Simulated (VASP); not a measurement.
# GaN (GaN (10-10), 4 layers) in VASP: density of states with PBE

Aim: the density of states of GaN (GaN (10-10), 4 layers) with PBE.

All numbers are computed with VASP 6.6.1; they aren't measurements. Logs are shortened: lines on timing, memory, paths and dates and some standing lists are left out, and cuts for length are marked.

## (1) The cell of the first run

The cell holds a slab with vacuum, 8 atoms: a = 3.218 Å, b = 5.243 Å, c = 19.716 Å, α = 90.00°, β = 90.00°, γ = 90.00°.

## (2) Density of states, PBE

Input file POSCAR:

```
GaN
1.0
    3.2181862426      0.0000000000      0.0000000000
    0.0000000000      5.2428332618      0.0000000000
    0.0000000000      0.0000000000     19.7160000000
Ga N
4 4
Direct
    0.0000000000      0.0616477750      0.4057607680
    0.5000000000      0.5616477750      0.4528803843
    0.5000000000      0.0616477750      0.5471196157
    0.0000000000      0.5616477750      0.5942392320
    0.0000000000      0.4383522250      0.4057607680
    0.5000000000      0.9383522250      0.4528803843
    0.5000000000      0.4383522250      0.5471196157
    0.0000000000      0.9383522250      0.5942392320
```

Input file INCAR.step1:

```
SYSTEM = GaN
PREC = Accurate
ENCUT = 520
EDIFF = 1E-6
ISMEAR = -1
SIGMA = 0.02
LREAL = .False.
LASPH = .True.
NELM = 60
ALGO = Normal
ISIF = 2
LWAVE = .False.
LCHARG = .True.
LDIPOL = .True.
IDIPOL = 3
DIPOL = 0.5 0.5 0.500
GGA = PE
NBANDS = 46
```

Input file KPOINTS.step1:

```
regular mesh
0
Gamma
  8 5 1
  0 0 0
```

Input file INCAR.step2:

```
SYSTEM = GaN
PREC = Accurate
ENCUT = 520
EDIFF = 1E-6
ISMEAR = -5
SIGMA = 0.02
LREAL = .False.
LASPH = .True.
NELM = 60
ALGO = Normal
ISIF = 2
LWAVE = .False.
LCHARG = .False.
LDIPOL = .True.
IDIPOL = 3
DIPOL = 0.5 0.5 0.500
GGA = PE
LORBIT = 10
NEDOS = 2001
ICHARG = 11
```

Input file KPOINTS.step2:

```
regular mesh
0
Gamma
  12 8 1
  0 0 0
```

Potentials or basis: VASP PAW PBE potentials, release 64 (Ga_d, N).

The run is started by

```
cat potpaw_PBE.64/Ga_d/POTCAR potpaw_PBE.64/N/POTCAR > POTCAR
cp INCAR.step1 INCAR
cp KPOINTS.step1 KPOINTS
mpirun -np 1 vasp_std > vasp.out
cp INCAR.step2 INCAR
cp KPOINTS.step2 KPOINTS
mpirun -np 1 vasp_std > vasp.out
```

OUTCAR:

```text
SYSTEM = GaN
   PREC = Accurate
   ENCUT = 520
   EDIFF = 1E-6
   ISMEAR = -5
   LREAL = .False.
   LASPH = .True.
   NELM = 60
   ISIF = 2
   GGA = PE
   LORBIT = 10
   ICHARG = 11

 ion  position               nearest neighbor table
   1  0.000  0.062  0.406-   6 1.97   6 1.97   5 1.97
   2  0.500  0.562  0.453-   7 1.97   5 1.97   5 1.97   6 1.97
   3  0.500  0.062  0.547-   6 1.97   8 1.97   8 1.97   7 1.97
   4  0.000  0.562  0.594-   7 1.97   7 1.97   8 1.97
   5  0.000  0.438  0.406-   2 1.97   2 1.97   1 1.97
   6  0.500  0.938  0.453-   3 1.97   1 1.97   1 1.97   2 1.97
   7  0.500  0.438  0.547-   2 1.97   4 1.97   4 1.97   3 1.97
   8  0.000  0.938  0.594-   3 1.97   3 1.97   4 1.97

  LATTYP: Found a simple orthorhombic cell.
 ALAT       =     3.2181862426
 B/A-ratio  =     1.6291267399
 C/A-ratio  =     6.1264322552

  Lattice vectors:

 A1 = (   3.2181862426,   0.0000000000,   0.0000000000)
 A2 = (   0.0000000000,   5.2428332618,   0.0000000000)
 A3 = (   0.0000000000,   0.0000000000,  19.7160000000)

Analysis of symmetry for initial positions (statically):
=====================================================================
 Subroutine PRICEL returns:
 Original cell was already a primitive cell.

 Routine SETGRP: Setting up the symmetry group for a
 simple orthorhombic supercell.

 Subroutine GETGRP returns: Found  4 space group operations
 (whereof  2 operations were pure point group operations)
 out of a pool of  8 trial point group operations.

The static configuration has the point symmetry C_1h.
 The point group associated with its full space group is C_2v.

Analysis of symmetry for dynamics (positions and initial velocities):
=====================================================================
 Subroutine PRICEL returns:
 Original cell was already a primitive cell.

 Routine SETGRP: Setting up the symmetry group for a
 simple orthorhombic supercell.

 Subroutine GETGRP returns: Found  4 space group operations
 (whereof  2 operations were pure point group operations)
 out of a pool of  8 trial point group operations.

The dynamic configuration has the point symmetry C_1h.
 The point group associated with its full space group is C_2v.

 Subroutine INISYM returns: Found  4 space group operations
 (whereof  2 operations are pure point group operations),
 and found     1 'primitive' translations

[... 129 lines left out ...]
  volume/ion in A,a.u.               =      41.58       280.61
  Fermi-wavevector in a.u.,A,eV,Ry     =   0.982925  1.857459 13.145150  0.966141
  Thomas-Fermi vector in A             =   2.114044
   LORBIT       =     10    0 simple, 1 ext, 2 COOP (PROOUT), +10 PAW based schemes
   GGA     = PE    functional components
   LHFCALC =     F    Hartree Fock is set to
   AEXX    =    0.0000 exact exchange contribution
   IVDW    =     0    specifies the selected vdW correction
   LEPSILON=     F    determine dielectric tensor
   LRPA    =     F    only Hartree local field effects (RPA)
 non-spin polarized calculation
 Fermi weights with tetrahedron method with Bloechl corrections
  energy-cutoff  :      520.00
  volume of cell :      332.66
 maximum number of plane-waves:      9016
 NGX is ok and might be reduce to    24

 number of electron      71.9999986 magnetization

 dipolmoment           0.000000      0.000000     -0.000000 electrons x Angstroem

 Free energy of the ion-electron system (eV)
  ---------------------------------------------------
  ext. energy  EPLUGINS =         0.00000000
  ---------------------------------------------------
  free energy    TOTEN  =       -44.48625539 eV

  energy without entropy =      -44.48625539  energy(sigma->0) =      -44.48625539

 E-fermi :  -2.0445     XC(G=0):  -4.0743

 val. band max:       -2.0467157745   @ k =   0.0000   0.0000   0.0000
 cond. band min:      -1.6822388355   @ k =   0.0000   0.0000   0.0000
 fundamental gap:      0.3644769390
 Fermi energy:        -2.0444892721

 k-point     1 :       0.0000    0.0000    0.0000
  band No.  band energies     occupation
      1     -17.9773      2.00000
      2     -17.6460      2.00000
      3     -16.7860      2.00000
      4     -16.7783      2.00000
      5     -16.3753      2.00000
      6     -16.3731      2.00000
[... 1093 lines left out ...]
     42       3.5832      0.00000
     43       4.1945      0.00000

 [... further k-points ...]

------------------------ aborting loop because EDIFF is reached ----------------------------------------

 vacuum level on the upper side and lower side of the slab       (xc-potential included)        -0.097        -0.097

  FORCE on cell =-STRESS in cart. coord.  units (eV):
  Direction    XX          YY          ZZ          XY          YZ          ZX
  --------------------------------------------------------------------------------------
  -------------------------------------------------------------------------------------
  Total       -1.6218686     -6.9130024     -2.2397781      0.0000000      0.0000000      0.0000000
  in kB       -7.8114240    -33.2951716    -10.7874688      0.0000000      0.0000000      0.0000000
  external PRESSURE =     -17.2980215 kB  Pullay stress =       0.0000000 kB

 VOLUME and BASIS-vectors are now :
 -----------------------------------------------------------------------------
  energy-cutoff  :      520.00
  volume of cell :      332.66
      direct lattice vectors                 reciprocal lattice vectors
     3.218186243  0.000000000  0.000000000     0.310734036  0.000000000  0.000000000
     0.000000000  5.242833262  0.000000000     0.000000000  0.190736564  0.000000000
     0.000000000  0.000000000 19.716000000     0.000000000  0.000000000  0.050720227

 POSITION                                       TOTAL-FORCE (eV/Angst)
 -----------------------------------------------------------------------------------
      0.00000      0.32321      7.99998         0.000000      1.785606      1.631475
      1.60909      2.94463      8.92899         0.000000     -0.670119     -1.720975
      1.60909      0.32321     10.78701         0.000000     -0.670119      1.720975
      0.00000      2.94463     11.71602         0.000000      1.785606     -1.631475
      0.00000      2.29821      7.99998         0.000000     -0.612436      0.542416
      1.60909      4.91962      8.92899         0.000000     -0.503051     -1.631457
      1.60909      2.29821     10.78701         0.000000     -0.503051      1.631457
      0.00000      4.91962     11.71602         0.000000     -0.612436     -0.542416
 -----------------------------------------------------------------------------------
    total drift:                                0.000000     -0.002962     -0.000023

  FREE ENERGIE OF THE ION-ELECTRON SYSTEM (eV)
  ---------------------------------------------------
  free  energy   TOTEN  =       -44.4862553940 eV

  energy  without entropy=      -44.4862553940  energy(sigma->0) =      -44.48625539

 vacuum level on the upper side and lower side of the slab         2.797         2.797

 total charge

# of ion       s       p       d       tot
------------------------------------------
    1        0.844   0.712  10.086  11.643
    2        0.789   0.847  10.155  11.792
    3        0.789   0.847  10.155  11.792
    4        0.844   0.712  10.086  11.643
    5        1.248   2.372   0.000   3.620
    6        1.246   2.459   0.000   3.706
    7        1.246   2.459   0.000   3.706
    8        1.248   2.372   0.000   3.620
--------------------------------------------------
tot          8.255  12.781  40.483  61.519
```

OUTCAR.step1:

```text
SYSTEM = GaN
   PREC = Accurate
   ENCUT = 520
   EDIFF = 1E-6
   ISMEAR = -1
   LREAL = .False.
   LASPH = .True.
   NELM = 60
   ISIF = 2
[... 976 lines left out ...]
      1.60909      2.29821     10.78701         0.000000     -0.502452      1.631490
      0.00000      4.91962     11.71602         0.000000     -0.610002     -0.541331
 -----------------------------------------------------------------------------------
    total drift:                                0.000000     -0.003003     -0.000023

  FREE ENERGIE OF THE ION-ELECTRON SYSTEM (eV)
  ---------------------------------------------------
  free  energy   TOTEN  =       -44.4900631210 eV

  energy  without entropy=      -44.4900607889  energy(sigma->0) =      -44.49006195

 vacuum level on the upper side and lower side of the slab         2.797         2.797
```

OSZICAR.step1:

```text
N       E                     dE             d eps       ncg     rms          rms(c)
DAV:   1     0.728719575016E+03    0.72872E+03   -0.33677E+04  1492   0.181E+03
DAV:   2     0.879412855633E+02   -0.64078E+03   -0.61176E+03  1670   0.500E+02
DAV:   3    -0.423233928702E+02   -0.13026E+03   -0.12788E+03  1692   0.181E+02
[... 17 lines left out ...]
DAV:  21    -0.444900190611E+02   -0.71299E-04   -0.77741E-06  1256   0.147E-02    0.280E-03
DAV:  22    -0.444900442157E+02   -0.25155E-04   -0.14889E-06  1220   0.167E-02    0.177E-03
DAV:  23    -0.444900589601E+02   -0.14744E-04   -0.11217E-06  1158   0.551E-03    0.892E-04
DAV:  24    -0.444900622701E+02   -0.33100E-05   -0.27246E-07  1102   0.758E-03    0.210E-04
DAV:  25    -0.444900631210E+02   -0.85085E-06   -0.83591E-08  1140   0.276E-03
   1 F= -.44490063E+02 E0= -.44490062E+02  d E =-.233208E-05
```

Wall time 13 min (1 thread of Oxide Virtual Turin-like, shared host); peak memory 0.56 GiB.

What came out:

```
Valence electrons inside the program's atomic spheres : Ga 11.64, 11.79; N 3.62, 3.71
```

Levels at points of the mesh, in eV from the valence-band top:
```csv
k point,band 32,band 33,band 34,band 35,band 36,band 37,band 38,band 39,band 40,band 41
"(0.00, 0.00, 0.00)",-0.94,-0.90,-0.52,-0.44,0.00,0.36,1.75,4.24,4.41,4.88
"(0.50, 0.00, 0.00)",-2.89,-2.51,-1.80,-0.70,-0.45,1.58,2.18,4.94,5.38,5.87
"(0.00, 0.50, 0.00)",-2.05,-0.62,-0.62,-0.49,-0.49,1.44,1.44,4.47,4.47,4.98
"(0.50, 0.50, 0.00)",-2.04,-2.02,-2.02,-0.37,-0.37,1.93,1.93,4.47,4.47,5.36
```
